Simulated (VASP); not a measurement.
# BaO in VASP: single point with PBE

Aim: the single point of BaO with PBE.

Program: VASP 6.6.1. These are calculated values, not measurements. Logs are shortened: lines on timing, memory, paths and dates and some standing lists are left out, and cuts for length are marked.

## 1. The cell of the first run

The cell holds a slab with vacuum, 8 atoms: a = 3.941 Å, b = 3.941 Å, c = 29.940 Å, α = 90.00°, β = 90.00°, γ = 90.00°.

## 2. Single point, PBE

Input file INCAR:

```
SYSTEM = BaO
PREC = Accurate
ENCUT = 520
EDIFF = 1E-6
ISMEAR = 0
SIGMA = 0.05
LREAL = .False.
LASPH = .True.
NELM = 120
ALGO = Normal
ISIF = 2
LWAVE = .False.
LCHARG = .False.
LDIPOL = .True.
IDIPOL = 3
DIPOL = 0.5 0.5 0.339
GGA = PE
NBANDS = 42
GGA_COMPAT = .False.
NELMDL = -8
```

Input file KPOINTS:

```
Automatic mesh
0
Gamma
  8 8 1
  0 0 0
```

Input file POSCAR:

```
BaO
1.0
    3.9414296015      0.0000000000      0.0000000000
    0.0000000000      3.9414296015      0.0000000000
    0.0000000000      0.0000000000     29.9404672871
Ba O
4 4
Direct
    0.0000000000      0.0000000000      0.2008436840
    0.5000000000      0.5000000000      0.2919932086
    1.0000000000      1.0000000000      0.3867675249
    0.5000000000      0.5000000000      0.4786299442
    0.5000000000      0.5000000000      0.2063917769
    0.0000000000      1.0000000000      0.2875935766
    0.5000000000      0.5000000000      0.3903487207
    0.0000000000      1.0000000000      0.4725228701
```

Potentials or basis: VASP PAW PBE potentials, release 64 (Ba_sv, O).

Launch:

```console
cat potpaw_PBE.64/Ba_sv/POTCAR potpaw_PBE.64/O/POTCAR > POTCAR
mpirun -np 1 vasp_std > vasp.out
```

OUTCAR:

```text
SYSTEM = BaO
   PREC = Accurate
   ENCUT = 520
   EDIFF = 1E-6
   ISMEAR = 0
   LREAL = .False.
   LASPH = .True.
   NELM = 120
   ISIF = 2
   GGA = PE
   NELMDL = -8

 ion  position               nearest neighbor table
   1  0.000  0.000  0.201-   6 2.60   5 2.79   5 2.79   5 2.79   5 2.79   2 3.90   2 3.90   2 3.90
                             2 3.90
   2  0.500  0.500  0.292-   5 2.56   6 2.79   6 2.79   6 2.79   6 2.79   7 2.94   1 3.90   1 3.90
                             1 3.90   1 3.90   3 3.98   3 3.98   3 3.98   3 3.98
   3  0.000  0.000  0.387-   8 2.57   7 2.79   7 2.79   7 2.79   7 2.79   6 2.97   4 3.92   4 3.92
                             4 3.92   4 3.92   2 3.98   2 3.98   2 3.98   2 3.98
   4  0.500  0.500  0.479-   7 2.64   8 2.79   8 2.79   8 2.79   8 2.79   3 3.92   3 3.92   3 3.92
                             3 3.92
   5  0.500  0.500  0.206-   2 2.56   1 2.79   1 2.79   1 2.79   1 2.79
   6  0.000  0.000  0.288-   1 2.60   2 2.79   2 2.79   2 2.79   2 2.79   3 2.97
   7  0.500  0.500  0.390-   4 2.64   3 2.79   3 2.79   3 2.79   3 2.79   2 2.94
   8  0.000  0.000  0.473-   3 2.57   4 2.79   4 2.79   4 2.79   4 2.79

  LATTYP: Found a simple tetragonal cell.
 ALAT       =     3.9414296015
 C/A-ratio  =     7.5963470908

  Lattice vectors:

 A1 = (   3.9414296015,   0.0000000000,   0.0000000000)
 A2 = (   0.0000000000,   3.9414296015,   0.0000000000)
 A3 = (   0.0000000000,   0.0000000000,  29.9404672871)

Analysis of symmetry for initial positions (statically):
=====================================================================
 Subroutine PRICEL returns:
 Original cell was already a primitive cell.

 Routine SETGRP: Setting up the symmetry group for a
 simple tetragonal supercell.

 Subroutine GETGRP returns: Found  8 space group operations
 (whereof  8 operations were pure point group operations)
 out of a pool of 16 trial point group operations.

The static configuration has the point symmetry C_4v.

Analysis of symmetry for dynamics (positions and initial velocities):
=====================================================================
 Subroutine PRICEL returns:
 Original cell was already a primitive cell.

 Routine SETGRP: Setting up the symmetry group for a
 simple tetragonal supercell.

 Subroutine GETGRP returns: Found  8 space group operations
 (whereof  8 operations were pure point group operations)
 out of a pool of 16 trial point group operations.

The dynamic configuration has the point symmetry C_4v.

 Subroutine INISYM returns: Found  8 space group operations
 (whereof  8 operations are pure point group operations),
 and found     1 'primitive' translations

----------------------------------------------------------------------------------------

                                     Primitive cell

  volume of cell :     465.1212

  direct lattice vectors                    reciprocal lattice vectors
     3.941429601  0.000000000  0.000000000     0.253715048  0.000000000  0.000000000
     0.000000000  3.941429601  0.000000000     0.000000000  0.253715048  0.000000000
     0.000000000  0.000000000 29.940467287     0.000000000  0.000000000  0.033399612

  length of vectors
     3.941429601  3.941429601 29.940467287     0.253715048  0.253715048  0.033399612

  position of ions in fractional coordinates (direct lattice)
     0.000000000  0.000000000  0.200843684
     0.500000000  0.500000000  0.291993209
     0.000000000  0.000000000  0.386767525
     0.500000000  0.500000000  0.478629944
     0.500000000  0.500000000  0.206391777
     0.000000000  0.000000000  0.287593577
     0.500000000  0.500000000  0.390348721
     0.000000000  0.000000000  0.472522870

  ion indices of the primitive-cell ions
   primitive index   ion index
                 1           1
                 2           2
                 3           3
                 4           4
                 5           5
                 6           6
                 7           7
                 8           8

----------------------------------------------------------------------------------------

 KPOINTS: Automatic mesh

Automatic generation of k-mesh.
 Grid dimensions read from file:
 generate k-points for:    8    8    1

 Generating k-lattice:

  Cartesian coordinates                     Fractional coordinates (reciprocal lattice)
     0.031714381  0.000000000  0.000000000     0.125000000  0.000000000  0.000000000
     0.000000000  0.031714381  0.000000000     0.000000000  0.125000000  0.000000000
     0.000000000  0.000000000  0.033399612     0.000000000  0.000000000  1.000000000

  Length of vectors
     0.031714381  0.031714381  0.033399612

  Shift w.r.t. Gamma in fractional coordinates (k-lattice)
     0.000000000  0.000000000  0.000000000

 Subroutine IBZKPT returns following result:
 ===========================================

 Found     15 irreducible k-points:

 Following reciprocal coordinates:
            Coordinates               Weight
  0.000000  0.000000  0.000000      1.000000
  0.125000  0.000000  0.000000      4.000000
  0.250000  0.000000  0.000000      4.000000
  0.375000  0.000000  0.000000      4.000000
  0.500000  0.000000  0.000000      2.000000
  0.125000  0.125000  0.000000      4.000000
  0.250000  0.125000  0.000000      8.000000
  0.375000  0.125000  0.000000      8.000000
  0.500000  0.125000  0.000000      4.000000
  0.250000  0.250000  0.000000      4.000000
  0.375000  0.250000  0.000000      8.000000
  0.500000  0.250000  0.000000      4.000000
  0.375000  0.375000  0.000000      4.000000
  0.500000  0.375000  0.000000      4.000000
  0.500000  0.500000  0.000000      1.000000
   k-points           NKPTS =     15   k-points in BZ     NKDIM =     15   number of bands    NBANDS=     42
   number of dos      NEDOS =    301   number of ions     NIONS =      8
   total plane-waves  NPLWV = 201600
   dimension x,y,z NGX =    30 NGY =   30 NGZ =  224
   dimension x,y,z NGXF=    60 NGYF=   60 NGZF=  448
   ions per type =               4   4
   NGX,Y,Z   is equivalent  to a cutoff of  12.65, 12.65, 12.44 a.u.
   NGXF,Y,Z  is equivalent  to a cutoff of  25.31, 25.31, 24.88 a.u.
 SYSTEM =  BaO
   PREC   = accura    normal or accurate (medium, high low for compatibility)
   ISTART =      0    job   : 0-new  1-cont  2-samecut
   ICHARG =      2    charge: 1-file 2-atom 10-const
   ISPIN  =      1    spin polarized calculation?
   LNONCOLLINEAR =      F non collinear calculations
   LSORBIT =      F    spin-orbit coupling
   LASPH  =      T    aspherical Exc in radial PAW
   ENCUT  =  520.0 eV  38.22 Ry    6.18 a.u.   7.33  7.33 55.67*2*pi/ulx,y,z
   NELM   =    120;   NELMIN=  2; NELMDL= -8     # of ELM steps
   EDIFF  = 0.1E-05   stopping-criterion for ELM
   LREAL  =      F    real-space projection
   EDIFFG = 0.1E-04   stopping-criterion for IOM
   NSW    =      0    number of steps for IOM
   IBRION =     -1    ionic relax: 0-MD 1-quasi-New 2-CG
   NFREE  =      0    steps in history (QN), initial steepest desc. (CG)
   ISIF   =      2    stress and relaxation
   ISYM   =      2    0-nonsym 1-usesym 2-fastsym
   POTIM  = 0.5000    time-step for ionic-motion
   TEBEG  =    0.0;   TEEND  =   0.0 temperature during run
   PSTRESS=    0.0 pullay stress
   NELECT =      64.0000    total number of electrons
   NUPDOWN=      -1.0000    fix difference up-down
   EMIN   =  10.00;   EMAX   =-10.00  energy-range for DOS
   EFERMI =   0.00;   METHOD = LEGACY
   ISMEAR =     0;   SIGMA  =   0.05  broadening in eV -4-tet -1-fermi 0-gaus
   EFERMI_NEDOS =   21; number of points for ismear=-14 and -15
   IALGO  =     38    algorithm
   IMIX   =      4    mixing-type and parameters
     AMIX     =   0.40;   BMIX     =  1.00
     AMIX_MAG =   1.60;   BMIX_MAG =  1.00
  volume/ion in A,a.u.               =      58.14       392.35
  Fermi-wavevector in a.u.,A,eV,Ry     =   0.845174  1.597147  9.718901  0.714319
  Thomas-Fermi vector in A             =   1.960320
   LORBIT       =      0    0 simple, 1 ext, 2 COOP (PROOUT), +10 PAW based schemes
   GGA     = PE    functional components
   LHFCALC =     F    Hartree Fock is set to
   AEXX    =    0.0000 exact exchange contribution
   IVDW    =     0    specifies the selected vdW correction
   LEPSILON=     F    determine dielectric tensor
   LRPA    =     F    only Hartree local field effects (RPA)
 non-spin polarized calculation
 Gauss-broadening in eV      SIGMA  =   0.05
  energy-cutoff  :      520.00
  volume of cell :      465.12
 maximum number of plane-waves:     12639
 NGX is ok and might be reduce to    30
   NGX = 15   NGY = 15   NGZ =111

 number of electron      63.9999996 magnetization

 dipolmoment           0.000000      0.000000     -0.022482 electrons x Angstroem

 Free energy of the ion-electron system (eV)
  ---------------------------------------------------
  ext. energy  EPLUGINS =         0.00000000
  ---------------------------------------------------
  free energy    TOTEN  =       -46.64811694 eV

  energy without entropy =      -46.64811694  energy(sigma->0) =      -46.64811694

 E-fermi :  -0.9194     XC(G=0):  -4.0003

 val. band max:       -1.2251870383   @ k =   0.5000   0.5000   0.0000
 cond. band min:       0.6689494083   @ k =   0.0000   0.0000   0.0000
 fundamental gap:      1.8941364466
 Fermi energy:        -0.9193931811

 k-point     1 :       0.0000    0.0000    0.0000
  band No.  band energies     occupation
      1     -27.4105      2.00000
      2     -27.1779      2.00000
      3     -26.9528      2.00000
      4     -26.7991      2.00000
      5     -16.5095      2.00000
      6     -16.4508      2.00000
[... 34 lines left out ...]
     41       3.2126      0.00000
     42       3.5114      0.00000

 k-point     2 :       0.1250    0.0000    0.0000
  band No.  band energies     occupation
      1     -27.3971      2.00000
      2     -27.1630      2.00000
      3     -26.9398      2.00000
      4     -26.7935      2.00000
      5     -16.5644      2.00000
      6     -16.5112      2.00000
[... 34 lines left out ...]
     41       3.3697      0.00000
     42       3.6886      0.00000

 k-point     3 :       0.2500    0.0000    0.0000
  band No.  band energies     occupation
      1     -27.3644      2.00000
      2     -27.1267      2.00000
      3     -26.9065      2.00000
      4     -26.7813      2.00000
      5     -16.6953      2.00000
      6     -16.6553      2.00000
[... 34 lines left out ...]
     41       3.5073      0.00000
     42       3.7047      0.00000

 k-point     4 :       0.3750    0.0000    0.0000
  band No.  band energies     occupation
      1     -27.3311      2.00000
      2     -27.0894      2.00000
      3     -26.8694      2.00000
      4     -26.7731      2.00000
      5     -16.8233      2.00000
      6     -16.7971      2.00000
[... 439 lines left out ...]
     41       4.4861      0.00000
     42       4.7622      0.00000

 k-point    14 :       0.5000    0.3750    0.0000
  band No.  band energies     occupation
      1     -27.2622      2.00000
      2     -27.0185      2.00000
      3     -26.7935      2.00000
      4     -26.7134      2.00000
      5     -16.6057      2.00000
      6     -16.5844      2.00000
[... 34 lines left out ...]
     41       4.5840      0.00000
     42       4.7736      0.00000

 k-point    15 :       0.5000    0.5000    0.0000
  band No.  band energies     occupation
      1     -27.2527      2.00000
      2     -27.0089      2.00000
      3     -26.7834      2.00000
      4     -26.7032      2.00000
      5     -16.5527      2.00000
      6     -16.5312      2.00000
[... 34 lines left out ...]
     41       4.7470      0.00000
     42       4.9261      0.00000

------------------------ aborting loop because EDIFF is reached ----------------------------------------

 vacuum level on the upper side and lower side of the slab       (xc-potential included)        -0.251         0.003

  FORCE on cell =-STRESS in cart. coord.  units (eV):
  Direction    XX          YY          ZZ          XY          YZ          ZX
  --------------------------------------------------------------------------------------
  -------------------------------------------------------------------------------------
  Total       -0.8769579     -0.8769579      1.4787523      0.0000000     -0.0000000      0.0000000
  in kB       -3.0208084     -3.0208084      5.0937765      0.0000000     -0.0000000      0.0000000
  external PRESSURE =      -0.3159468 kB  Pullay stress =       0.0000000 kB

 VOLUME and BASIS-vectors are now :
 -----------------------------------------------------------------------------
  energy-cutoff  :      520.00
  volume of cell :      465.12
      direct lattice vectors                 reciprocal lattice vectors
     3.941429601  0.000000000  0.000000000     0.253715048  0.000000000  0.000000000
     0.000000000  3.941429601  0.000000000     0.000000000  0.253715048  0.000000000
     0.000000000  0.000000000 29.940467287     0.000000000  0.000000000  0.033399612

 POSITION                                       TOTAL-FORCE (eV/Angst)
 -----------------------------------------------------------------------------------
      0.00000      0.00000      6.01335         0.000000     -0.000000     -0.174619
      1.97071      1.97071      8.74241         0.000000      0.000000      0.097690
      0.00000      0.00000     11.58000        -0.000000     -0.000000     -0.192780
      1.97071      1.97071     14.33040         0.000000      0.000000     -0.046213
      1.97071      1.97071      6.17947         0.000000     -0.000000     -0.122741
      0.00000      0.00000      8.61069         0.000000     -0.000000      0.076251
      1.97071      1.97071     11.68722         0.000000     -0.000000      0.148834
      0.00000      0.00000     14.14756         0.000000     -0.000000      0.213578
 -----------------------------------------------------------------------------------
    total drift:                                0.000000      0.000000     -0.000781

  FREE ENERGIE OF THE ION-ELECTRON SYSTEM (eV)
  ---------------------------------------------------
  free  energy   TOTEN  =       -46.6481169377 eV

  energy  without entropy=      -46.6481169377  energy(sigma->0) =      -46.64811694

 vacuum level on the upper side and lower side of the slab         1.512         1.770
```

It took 14 min on 1 thread of Oxide Virtual Turin-like, shared host; peak memory 0.56 GiB.

Results:

| Quantity | Value |
| --- | --- |
| Free energy | -46.6481 eV |
| Largest force | 0.214 eV/Å |
| Band gap on the k mesh | 1.89 eV (least direct gap 1.97 eV) |

Forces on the atoms (eV/Å):
```
Ba   0.000  0.000 -0.175
Ba   0.000  0.000  0.098
Ba   0.000  0.000 -0.193
Ba   0.000  0.000 -0.046
O    0.000  0.000 -0.123
O    0.000  0.000  0.076
O    0.000  0.000  0.149
O    0.000  0.000  0.214
```

Caveat: spin-orbit coupling is left out, which moves the levels of the heavy elements.
